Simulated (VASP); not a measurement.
Here is a VASP 6.6.1 calculation.

Contents of INCAR:

```
SYSTEM = Be2BH6
PREC = Accurate
ENCUT = 600
EDIFF = 1E-6
ISMEAR = 0
SIGMA = 0.1
LREAL = .False.
LASPH = .True.
NELM = 120
ALGO = Normal
ISIF = 2
LWAVE = .False.
LCHARG = .False.
GGA = PE
NBANDS = 16
GGA_COMPAT = .False.
```

KPOINTS

```
Automatic mesh
0
Gamma
  4 4 4
  0 0 0
```

POSCAR

```
Be2BH6
1.0
    0.0000000000      2.8064719362      2.8064719362
    2.8064719362      0.0000000000      2.8064719362
    2.8064719362      2.8064719362      0.0000000000
Be B H
2 1 6
Direct
    0.2500000000      0.2500000000      0.2500000000
    0.7500000000      0.7500000000      0.7500000000
    0.0000000000      0.0000000000      0.0000000000
    0.7419835953      0.2580164047      0.2580164047
    0.2580164047      0.7419835953      0.7419835953
    0.2580164047      0.7419835953      0.2580164047
    0.7419835953      0.2580164047      0.7419835953
    0.2580164047      0.2580164047      0.7419835953
    0.7419835953      0.7419835953      0.2580164047
```

Potentials or basis: VASP PAW PBE potentials, release 64 (Be, B, H).

Command:

```bash
$ cat potpaw_PBE.64/Be/POTCAR potpaw_PBE.64/B/POTCAR potpaw_PBE.64/H/POTCAR > POTCAR
$ mpirun -np 1 vasp_std > vasp.out
```

What does it give for the largest force?

0.004 eV/Å.

Estimate the band gap on the k mesh.

zero (an odd number of electrons rules out a gap without spin polarisation).

Forces in eV/Å, atoms in the order of the input:
```
Be   0.000  0.000  0.000
Be   0.000  0.000  0.000
B    0.000  0.000  0.000
H   -0.004  0.000  0.000
H    0.004  0.000  0.000
H    0.000 -0.004  0.000
H    0.000  0.004  0.000
H    0.000  0.000 -0.004
H    0.000  0.000  0.004
```

Caveat: the k points lie up to 0.48 Å⁻¹ apart, too coarse for converged energies and pressures of a metal; the cell differs from its parent crystal (atoms taken out); an odd number of electrons without spin polarisation forces a metal; a magnetic or distorted state may lie lower.

The PBE single point behind this (9 atoms in its input) took 7.8 s of wall time on one MPI rank of Intel Xeon 8481C. The host was shared, so the time is rough.
